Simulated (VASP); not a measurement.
# BP (P1) in VASP: single point with PBE

Aim: the single point of BP with PBE.

Program: VASP 6.6.1. These are calculated values, not measurements. Logs are shortened: lines on timing, memory, paths and dates and some standing lists are left out, and cuts for length are marked.

## Step 1: The cell of the first run

The typed cell holds 4 atoms: a = 3.284 Å, b = 3.261 Å, c = 4.669 Å, α = 89.08°, β = 89.45°, γ = 89.24°.

## Step 2: Single point, PBE

File INCAR:

```
SYSTEM = BP
PREC = Accurate
ENCUT = 420
EDIFF = 1E-6
ISMEAR = 1
SIGMA = 0.15
LREAL = .FALSE.
LASPH = .TRUE.
NELM = 120
ALGO = Normal
ISIF = 2
LWAVE = .FALSE.
LCHARG = .FALSE.
GGA = PE
NBANDS = 16
GGA_COMPAT = .FALSE.
```

File KPOINTS:

```
regular mesh
0
G
  4 4 3
  0 0 0
```

File POSCAR:

```
BP
1.0
   -2.3068690000      0.0158280000      2.3375610000
    2.2905310000      0.0263090000      2.3212230000
    0.0104810000      4.6685660000      0.0421370000
P B
2 2
Direct
    0.0059182215      0.4716459751      0.1641861318
    0.5236030873      0.5257459301      0.5482663329
    0.5454713750     -0.0643249152      0.8121570099
    0.0314168752     -0.0536806948      0.9406460183
```

Potentials or basis: VASP PAW PBE potentials, release 64 (P, B).

Run with:

```sh
$ cat potpaw_PBE.64/P/POTCAR potpaw_PBE.64/B/POTCAR > POTCAR
$ mpirun -np 1 vasp_std > vasp.out
```

OUTCAR:

```text
SYSTEM = BP
   PREC = Accurate
   ENCUT = 420
   EDIFF = 1E-6
   ISMEAR = 1
   LREAL = .FALSE.
   LASPH = .TRUE.
   NELM = 120
   ISIF = 2
   GGA = PE

 ion  position               nearest neighbor table
   1  0.006  0.472  0.164-   4 1.86   4 2.02   2 2.39   2 2.49
   2  0.524  0.526  0.548-   3 1.84   3 2.27   1 2.39   1 2.49
   3  0.545  0.936  0.812-   4 1.71   4 1.79   2 1.84   2 2.27
   4  0.031  0.946  0.941-   3 1.71   3 1.79   1 1.86   1 2.02

  LATTYP: Found a triclinic cell.
 ALAT       =     4.5974409775
 B/A-ratio  =     0.7143577945
 C/A-ratio  =     1.2293469911
 COS(alpha) =     0.0003098689
 COS(beta)  =     0.4001074322
 COS(gamma) =     0.7049226105

  Lattice vectors:

 A1 = (  -4.5974000000,  -0.0104810000,   0.0163380000)
 A2 = (  -2.3068690000,   0.0158280000,   2.3375610000)
 A3 = (  -2.2800500000,   4.6422570000,  -2.2790860000)

Analysis of symmetry for initial positions (statically):
=====================================================================
 Subroutine PRICEL returns:
 Original cell was already a primitive cell.

 Routine SETGRP: Setting up the symmetry group for a
 triclinic supercell.

 Subroutine GETGRP returns: Found  1 space group operations
 (whereof  1 operations were pure point group operations)
 out of a pool of  2 trial point group operations.

The static configuration has the point symmetry C_1 .

Analysis of symmetry for dynamics (positions and initial velocities):
=====================================================================
 Subroutine PRICEL returns:
 Original cell was already a primitive cell.

 Routine SETGRP: Setting up the symmetry group for a
 triclinic supercell.

 Subroutine GETGRP returns: Found  1 space group operations
 (whereof  1 operations were pure point group operations)
 out of a pool of  2 trial point group operations.

The dynamic configuration has the point symmetry C_1 .

 Subroutine INISYM returns: Found  1 space group operations
 (whereof  1 operations are pure point group operations),
 and found     1 'primitive' translations

----------------------------------------------------------------------------------------

                                     Primitive cell

  volume of cell :      49.9914

  direct lattice vectors                    reciprocal lattice vectors
    -2.306869000  0.015828000  2.337561000    -0.216750804 -0.001443996  0.213901218
     2.290531000  0.026309000  2.321223000     0.218285402 -0.002434509  0.215435815
     0.010481000  4.668566000  0.042137000    -0.000495257  0.214217150 -0.001939253

  length of vectors
     3.284217797  3.261180866  4.668767918     0.304527055  0.306703495  0.214226500

  position of ions in fractional coordinates (direct lattice)
     0.005918222  0.471645975  0.164186132
     0.523603087  0.525745930  0.548266333
     0.545471375  0.935675085  0.812157010
     0.031416875  0.946319305  0.940646018

  ion indices of the primitive-cell ions
   primitive index   ion index
                 1           1
                 2           2
                 3           3
                 4           4

----------------------------------------------------------------------------------------

 KPOINTS: regular mesh

Automatic generation of k-mesh.
 Grid dimensions read from file:
 generate k-points for:    4    4    3

 Generating k-lattice:

  Cartesian coordinates                     Fractional coordinates (reciprocal lattice)
    -0.054187701 -0.000360999  0.053475304     0.250000000  0.000000000  0.000000000
     0.054571350 -0.000608627  0.053858954     0.000000000  0.250000000 -0.000000000
    -0.000165086  0.071405717 -0.000646418     0.000000000  0.000000000  0.333333333

  Length of vectors
     0.076131764  0.076675874  0.071408833

  Shift w.r.t. Gamma in fractional coordinates (k-lattice)
     0.000000000  0.000000000  0.000000000

 Subroutine IBZKPT returns following result:
 ===========================================

 Found     26 irreducible k-points:

 Following reciprocal coordinates:
            Coordinates               Weight
  0.000000  0.000000  0.000000      1.000000
  0.250000  0.000000  0.000000      2.000000
  0.500000  0.000000  0.000000      1.000000
  0.000000  0.250000  0.000000      2.000000
  0.250000  0.250000  0.000000      2.000000
  0.500000  0.250000  0.000000      2.000000
[... 16 lines left out ...]
  0.000000 -0.250000  0.333333      2.000000
  0.250000 -0.250000  0.333333      2.000000
 [... further k-points ...]
   k-points           NKPTS =     26   k-points in BZ     NKDIM =     26   number of bands    NBANDS=     16
   number of dos      NEDOS =    301   number of ions     NIONS =      4
   total plane-waves  NPLWV =  18432
   dimension x,y,z NGX =    24 NGY =   24 NGZ =   32
   dimension x,y,z NGXF=    48 NGYF=   48 NGZF=   64
   ions per type =               2   2
   NGX,Y,Z   is equivalent  to a cutoff of  12.15, 12.23, 11.39 a.u.
   NGXF,Y,Z  is equivalent  to a cutoff of  24.30, 24.47, 22.79 a.u.
 SYSTEM =  BP
   PREC   = accura    normal or accurate (medium, high low for compatibility)
   ISTART =      0    job   : 0-new  1-cont  2-samecut
   ICHARG =      2    charge: 1-file 2-atom 10-const
   ISPIN  =      1    spin polarized calculation?
   LNONCOLLINEAR =      F non collinear calculations
   LSORBIT =      F    spin-orbit coupling
   LASPH  =      T    aspherical Exc in radial PAW
   ENCUT  =  420.0 eV  30.87 Ry    5.56 a.u.   5.49  5.45  7.80*2*pi/ulx,y,z
   NELM   =    120;   NELMIN=  2; NELMDL= -5     # of ELM steps
   EDIFF  = 0.1E-05   stopping-criterion for ELM
   LREAL  =      F    real-space projection
   EDIFFG = 0.1E-04   stopping-criterion for IOM
   NSW    =      0    number of steps for IOM
   IBRION =     -1    ionic relax: 0-MD 1-quasi-New 2-CG
   NFREE  =      0    steps in history (QN), initial steepest desc. (CG)
   ISIF   =      2    stress and relaxation
   ISYM   =      2    0-nonsym 1-usesym 2-fastsym
   POTIM  = 0.5000    time-step for ionic-motion
   TEBEG  =    0.0;   TEEND  =   0.0 temperature during run
   PSTRESS=    0.0 pullay stress
   NELECT =      16.0000    total number of electrons
   NUPDOWN=      -1.0000    fix difference up-down
   EMIN   =  10.00;   EMAX   =-10.00  energy-range for DOS
   EFERMI =   0.00;   METHOD = LEGACY
   ISMEAR =     1;   SIGMA  =   0.15  broadening in eV -4-tet -1-fermi 0-gaus
   EFERMI_NEDOS =   21; number of points for ismear=-14 and -15
   IALGO  =     38    algorithm
   IMIX   =      4    mixing-type and parameters
     AMIX     =   0.40;   BMIX     =  1.00
     AMIX_MAG =   1.60;   BMIX_MAG =  1.00
  volume/ion in A,a.u.               =      12.50        84.34
  Fermi-wavevector in a.u.,A,eV,Ry     =   1.119824  2.116160 17.061783  1.254006
  Thomas-Fermi vector in A             =   2.256466
   LORBIT       =      0    0 simple, 1 ext, 2 COOP (PROOUT), +10 PAW based schemes
   GGA     = PE    functional components
   LHFCALC =     F    Hartree Fock is set to
   AEXX    =    0.0000 exact exchange contribution
   IVDW    =     0    specifies the selected vdW correction
   LEPSILON=     F    determine dielectric tensor
   LRPA    =     F    only Hartree local field effects (RPA)
 non-spin polarized calculation
 Methfessel and Paxton  Order N= 1 SIGMA  =   0.15
  energy-cutoff  :      420.00
  volume of cell :       49.99
 maximum number of plane-waves:       997
 NGX is ok and might be reduce to    24
   NGX = 11   NGY = 11   NGZ = 15

 number of electron      16.0000000 magnetization

 Free energy of the ion-electron system (eV)
  ---------------------------------------------------
  ext. energy  EPLUGINS =         0.00000000
  ---------------------------------------------------
  free energy    TOTEN  =       -22.99194245 eV

  energy without entropy =      -22.99204681  energy(sigma->0) =      -22.99197723

 E-fermi :   6.8621     XC(G=0): -10.6663

 val. band max:        6.8177024166   @ k =   0.0000   0.2500   0.0000
 cond. band min:       6.8684682345   @ k =   0.0000   0.0000   0.0000
 fundamental gap:      0.0507658179
 Fermi energy:         6.8621421963

 k-point     1 :       0.0000    0.0000    0.0000
  band No.  band energies     occupation
      1      -8.3824      2.00000
      2      -3.5540      2.00000
      3      -1.8818      2.00000
      4       2.4912      2.00000
      5       2.6136      2.00000
      6       6.5728      2.01997
[... 8 lines left out ...]
     15      16.0987      0.00000
     16      17.2012      0.00000

 k-point     2 :       0.2500    0.0000    0.0000
  band No.  band energies     occupation
      1      -7.6919      2.00000
      2      -3.8162      2.00000
      3      -1.1924      2.00000
      4       0.7316      2.00000
      5       3.1463      2.00000
      6       4.1574      2.00000
[... 8 lines left out ...]
     15      15.6553      0.00000
     16      16.8679      0.00000

 k-point     3 :       0.5000    0.0000    0.0000
  band No.  band energies     occupation
      1      -6.0239      2.00000
      2      -5.5033      2.00000
      3       0.4900      2.00000
      4       1.0433      2.00000
      5       1.3411      2.00000
      6       1.8795      2.00000
[... 8 lines left out ...]
     15      16.5265      0.00000
     16      16.5598      0.00000

 k-point     4 :       0.0000    0.2500    0.0000
  band No.  band energies     occupation
      1      -7.7382      2.00000
      2      -2.9416      2.00000
      3      -2.0891      2.00000
      4       0.3086      2.00000
      5       3.0493      2.00000
      6       3.6064      2.00000
[... 8 lines left out ...]
     15      15.4613      0.00000
     16      16.8256      0.00000
[... 324 lines left out ...]
 k-point    22 :      -0.2500    0.5000    0.3333
  band No.  band energies     occupation
      1      -5.3442      2.00000
      2      -3.7075      2.00000
      3      -2.5782      2.00000
      4      -0.1487      2.00000
      5       1.7328      2.00000
      6       2.8067      2.00000
[... 8 lines left out ...]
     15      15.4938      0.00000
     16      16.2162      0.00000

 k-point    23 :       0.0000   -0.2500    0.3333
  band No.  band energies     occupation
      1      -7.1137      2.00000
      2      -5.1939      2.00000
      3      -0.8975      2.00000
      4       1.5571      2.00000
      5       3.2226      2.00000
      6       3.3901      2.00000
[... 8 lines left out ...]
     15      15.0740      0.00000
     16      16.0079      0.00000

 k-point    24 :       0.2500   -0.2500    0.3333
  band No.  band energies     occupation
      1      -6.4641      2.00000
      2      -4.6665      2.00000
      3      -0.7247      2.00000
      4       0.5916      2.00000
      5       2.0832      2.00000
      6       2.4728      2.00000
[... 8 lines left out ...]
     15      14.7760      0.00000
     16      16.0335      0.00000

 [... further k-points ...]
[... 5 lines left out ...]
  --------------------------------------------------------------------------------------
  -------------------------------------------------------------------------------------
  Total        0.2137992     -0.8211163      0.2754977     -0.4292240     -0.3504983      1.3692445
  in kB        6.8520658    -26.3160089      8.8294445    -13.7562279    -11.2331439     43.8830042
  external PRESSURE =      -3.5448329 kB  Pullay stress =       0.0000000 kB

 VOLUME and BASIS-vectors are now :
 -----------------------------------------------------------------------------
  energy-cutoff  :      420.00
  volume of cell :       49.99
      direct lattice vectors                 reciprocal lattice vectors
    -2.306869000  0.015828000  2.337561000    -0.216750804 -0.001443996  0.213901218
     2.290531000  0.026309000  2.321223000     0.218285402 -0.002434509  0.215435815
     0.010481000  4.668566000  0.042137000    -0.000495257  0.214217150 -0.001939253

 POSITION                                       TOTAL-FORCE (eV/Angst)
 -----------------------------------------------------------------------------------
      1.06839      0.77902      1.11555        -0.909544      3.950546     -0.312883
      0.00210      2.58174      2.46743        -2.148580     -2.991979     -2.465413
      0.89337      3.82486      3.48121         2.603828     -2.160701      1.407203
      2.10496      4.41686      2.30969         0.454296      1.202135      1.371093
 -----------------------------------------------------------------------------------
    total drift:                                0.000051      0.000079      0.000038

  FREE ENERGIE OF THE ION-ELECTRON SYSTEM (eV)
  ---------------------------------------------------
  free  energy   TOTEN  =       -22.9919424485 eV

  energy  without entropy=      -22.9920468069  energy(sigma->0) =      -22.99197723
```

It took 12 s on 1 thread of Intel Xeon 8481C, shared host; peak memory 0.14 GiB.

What came out:

```yaml
Free_energy: -22.9919 eV
Pressure: -0.4 GPa
Largest_force: 4.432 eV/Å
Band_gap_on_the_k_mesh: zero (bands 8 and 9 overlap by 1.76 eV)
```

Forces on the atoms (eV/Å):
```
P   -0.910  3.951 -0.313
P   -2.149 -2.992 -2.465
B    2.604 -2.161  1.407
B    0.454  1.202  1.371
```

Levels at points of the mesh, in eV from the Fermi level:
| k point | band 5 | band 6 | band 7 | band 8 | band 9 | band 10 | band 11 | band 12 |
| --- | --- | --- | --- | --- | --- | --- | --- | --- |
| (0.00, 0.00, 0.00) | -4.25 | -0.29 | 0.01 | 0.39 | 1.33 | 1.93 | 2.50 | 3.06 |
| (0.50, 0.00, 0.00) | -5.52 | -4.98 | -2.67 | -1.24 | 2.27 | 2.70 | 4.56 | 4.85 |
| (0.00, 0.50, 0.00) | -5.57 | -2.94 | -2.70 | -1.02 | 3.06 | 3.40 | 3.98 | 4.73 |
| (0.50, 0.50, 0.00) | -4.43 | -4.25 | -3.28 | -3.21 | -1.38 | -0.78 | 2.40 | 2.95 |

Caveat: the k points lie up to 0.48 Å⁻¹ apart, too coarse for converged energies and pressures of a metal; forces of over 1 eV/Å act on the atoms, so gaps and moduli don't describe the material at rest.

The gap in the log of VASP goes by the Fermi energy; the results here count the filled bands.